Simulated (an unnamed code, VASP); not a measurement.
**BaNaMg6: VASP beside the unnamed code**

File INCAR:

```
PREC = Accurate ; ENCUT = 520
EDIFF = 1E-7 ; ISMEAR = -1
SIGMA = 0.05 ; LREAL = F
LASPH = T ; NELM = 80
ALGO = Fast ; ISIF = 2
LWAVE = F ; LCHARG = F
GGA = PE ; NBANDS = 24
```

KPOINTS

```
regular mesh
0
Gamma
  5 5 5
```

The input POSCAR:

```
BaNaMg6
1.0
    5.3861500000      0.0000000000      0.0000000000
    0.0000000000      3.3405565000      6.4349645000
    0.0000000000     -3.3405565000      6.4349645000
Ba Mg Na
1 6 1
Direct
    0.4929700000      0.6788650000      0.6715770000
   -0.0062390000      0.8450650000      0.8505990000
    0.0073030000      0.3294190000      0.3296710000
    0.0029320000      0.3046040000      0.8193760000
   -0.0037720000      0.8237310000      0.2987910000
    0.4982350000      0.1681690000      0.6791480000
    0.5030780000      0.6779770000      0.1725900000
    0.5096580000      0.1739270000      0.1621090000
```

The input input.yaml:

```yaml
crystal:
  lattice:
    - [5.38615, 0.0, 0.0]
    - [0.0, 3.3405565, 6.4349645]
    - [0.0, -3.3405565, 6.4349645]
  atoms:
    - { symbol: Ba, position: [0.49297, 0.678865, 0.671577] }
    - { symbol: Mg, position: [-0.006239, 0.845065, 0.850599] }
    - { symbol: Mg, position: [0.007303, 0.329419, 0.329671] }
    - { symbol: Mg, position: [0.002932, 0.304604, 0.819376] }
    - { symbol: Mg, position: [-0.003772, 0.823731, 0.298791] }
    - { symbol: Mg, position: [0.498235, 0.168169, 0.679148] }
    - { symbol: Mg, position: [0.503078, 0.677977, 0.17259] }
    - { symbol: Na, position: [0.509658, 0.173927, 0.162109] }
hamiltonian:
  xc: pbe
  pseudopotentials: { kind: paw }
kpoints:
  mp_grid: { grid: [5, 5, 5] }
scf:
  occupations: { method: fermi_dirac, width: 0.05 }
output:
  forces: true
  stress: true
  eigenvalues: true
```

Change from the starting cell: atoms moved at random, drawn with an rms of 0.05 Å.

Alike in both runs: task single point; functional PBE; k mesh 5 × 5 × 5; occupations fermi-dirac, width 0.05 eV; no spin polarisation.

|  | VASP | unnamed code |
| --- | --- | --- |
| version | VASP 6.6.1 | unnamed code |
| potentials or method | VASP PAW PBE potentials, release 64 (Ba_sv, Mg, Na_pv) | unnamed-code PAW |
| plane-wave cutoff (eV) | 520 | 420 |
| valence electrons in the cell | 29 | 79 |

```tsv
	VASP	unnamed code	unnamed code less VASP
gap on the k mesh at the Fermi level (eV)	none	none	-
pressure (GPa)	0.1	0.1	+0.01
traceless stress, the component that is largest in VASP (GPa)	-0.14	-0.16	-0.013
rms of the force components (eV/Å)	0.058	0.057	-0.0019
```

Atom by atom the forces differ by 0.004 eV/Å (rms over components). A gap of «none» marks a metal or a gap that the smearing closes. VASP's potentials hold 29 valence electrons a cell and the unnamed code's 79, so a difference there can come from the potentials and not from the codes.

Neither program's run includes spin-orbit coupling.

Run times:

- unnamed code: 15 s of wall time on 4 threads of an Arm Neoverse V1, started by `dft run input.yaml --threads 4 --pin off --max-ram 10240MiB --backend cpu --events-out ev --progress --plain --runs-dir out`.

Each time is that of a single run on a shared host, so it is rough. A time includes anything else that the run computed. The unnamed code was a development build. These times show the scale of the cost.
